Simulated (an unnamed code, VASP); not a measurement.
## Two plane-wave programs on MgO

The input INCAR:

```
SYSTEM = MgO
PREC = Accurate
ENCUT = 840
EDIFF = 1E-6
ISMEAR = 0
SIGMA = 0.05
LREAL = .FALSE.
LASPH = .TRUE.
NELM = 120
ALGO = Normal
ISIF = 2
LWAVE = .FALSE.
LCHARG = .TRUE.
GGA = PE
LELF = .TRUE.
LVHAR = .TRUE.
NBANDS = 15
GGA_COMPAT = .FALSE.
```

Contents of KPOINTS:

```
Automatic mesh
0
G
  10 10 10
  0 0 0
```

File POSCAR:

```
MgO
1.0
    0.0000000000      2.1627432290      2.1627432290
    2.1627432290      0.0000000000      2.1627432290
    2.1627432290      2.1627432290      0.0000000000
Mg O
1 1
Direct
    0.0066530921      0.0066530921     -0.0066530921
    0.4898929056      0.4898929056      0.5101070944
```

Input for the unnamed code:

```yaml
crystal:
  lattice:
    - [0.0, 2.162743229, 2.162743229]
    - [2.162743229, 0.0, 2.162743229]
    - [2.162743229, 2.162743229, 0.0]
  atoms:
    - { symbol: Mg, position: [0.0066530921, 0.0066530921, -0.0066530921] }
    - { symbol: O, position: [0.4898929056, 0.4898929056, 0.5101070944] }
basis:
  ecutwfc: 520.0
kpoints:
  mp_grid: { grid: [10, 10, 10] }
hamiltonian:
  xc: pbe
  pseudopotentials: { kind: paw, paw: { folder: soft_1 } }
scf:
  occupations: { method: gaussian, width: 0.05 }
output:
  forces: true
  stress: true
  eigenvalues: true
```

Change from the starting cell: mode 6 frozen in at -0.043 Å, equal normal strain along x, y and z +0.0167.

Alike in both runs: task single point; functional PBE; k mesh 10 × 10 × 10; occupations gaussian, width 0.05 eV; no spin polarisation.

|  | VASP | unnamed code |
| --- | --- | --- |
| version | VASP 6.6.1 | unnamed code |
| potentials or method | VASP PAW PBE potentials, release 64 (Mg_sv, O) | scalar-relativistic, plane waves, PAW |
| plane-wave cutoff (eV) | 840 | 520 |
| valence electrons in the cell | 16 | 16 |

```tsv
	VASP	unnamed code	unnamed code less VASP
gap on the k mesh at the Fermi level (eV)	4.00	4.01	+0.006
least direct gap on the mesh (eV)	4.00	4.01	+0.006
pressure (GPa)	-6.4	-6.3	+0.10
traceless stress, the component that is largest in VASP (GPa)	0.92	0.90	-0.011
rms of the force components (eV/Å)	0.162	0.158	-0.0035
```

Atom by atom the forces differ by 0.004 eV/Å (rms over components). The functional is the same, so the differences come from potentials, cutoffs and numerics.

Cost of the runs:

- unnamed code: 1 s of wall time on 1 thread of an AMD EPYC 9R45 (Zen 5), started by `dft run input.yaml --threads 1 --pin off --max-ram 2048MiB --backend cpu --events-out ev --progress --plain --runs-dir out`.

Each run was timed once on a host shared with other jobs, which can slow it. A time includes anything else that the run computed. The unnamed code was a development build. These times show the scale of the cost.
